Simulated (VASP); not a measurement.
**C: electric field gradients with PBE**

C:

```xyz
2
Lattice="0.0000 1.8208 1.8208 1.8208 0.0000 1.8208 1.8208 1.8208 0.0000" Properties=species:S:1:pos:R:3 pbc="T T T"
C     0.0000    0.0000    0.0000
C     0.9104    0.9104    0.9104
```

This cell differs from its parent crystal: volume scaled by 1.06.

* Program: VASP 6.6.1
* Task: electric field gradients
* Functional: PBE
* Potentials or basis: VASP PAW PBE potentials, release 64 (C)
* Cutoff: 520 eV
* k mesh: 13 × 13 × 13
* Occupations: fermi-dirac, width 0.05 eV
* Spin: no spin polarisation
* Dipole correction: no
* Further INCAR settings: ALGO = Normal; EDIFF = 1e-08; NBANDS = 11

- Pressure: -22.2 GPa
- Band gap on the k mesh: 4.01 eV, indirect (least direct gap 5.42 eV)

Levels at points of the mesh, in eV from the valence-band top:
```tsv
k point	band 2	band 3	band 4	band 5	band 6	band 7
(0.00, 0.00, 0.00)	0.00	0.00	0.00	5.42	5.42	5.42
```

Run time: 11 s on 1 thread of Intel Xeon 6975P-C, with other jobs on the host, peak memory 0.12 GiB.

Caveat: without QUAD_EFG the Cq values of the log hold for a quadrupole moment of 1 mb, not for the nuclei. A k mesh can miss the band edges.
